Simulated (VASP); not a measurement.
**GaP: vibrations by perturbation theory with PBE**

Crystal: GaP.

```
Ga P
1.0
     0.00000    2.75256    2.75256
     2.75256    0.00000    2.75256
     2.75256    2.75256    0.00000
Ga P
1 1
Cartesian
  0.0000 0.0000 0.0000
  1.3763 1.3763 1.3763
```

* Program: VASP 6.6.1
* Task: vibrations by perturbation theory
* Functional: PBE
* Potentials or basis: VASP PAW PBE potentials, release 64 (Ga_d, P)
* Cutoff: 500 eV
* k mesh: 6 × 6 × 6
* Occupations: gaussian, width 0.01 eV
* Spin: no spin polarisation
* Dipole correction: no
* Further INCAR settings: ALGO = Normal; EDIFF = 1e-08; IBRION = 8; NSW = 1

```
Electronic dielectric tensor (diagonal)                 : 13.58
Born charges (mean of the diagonal)                     : Ga +2.42; P -2.42 e
Highest phonon frequency at Γ, LO-TO splitting left out : 344 cm⁻¹
```

Phonon frequencies in cm⁻¹ (negative: imaginary):
```
              q point        frequencies
(0.000, 0.000, 0.000)  0 0 0 344 344 344
```

Electronic dielectric tensor:
```
13.58  0.00  0.00
 0.00 13.58  0.00
 0.00  0.00 13.58
```

Born effective charge tensors (e):
atom 1, Ga
```
2.42 0.00 0.00
0.00 2.42 0.00
0.00 0.00 2.42
```
atom 2, P
```
-2.42  0.00  0.00
 0.00 -2.42  0.00
 0.00  0.00 -2.42
```

It took 3.9 min on 1 thread of Intel(R) Xeon(R) Platinum 8488C (Sapphire Rapids), with other jobs on the host, peak memory 0.2 GiB.
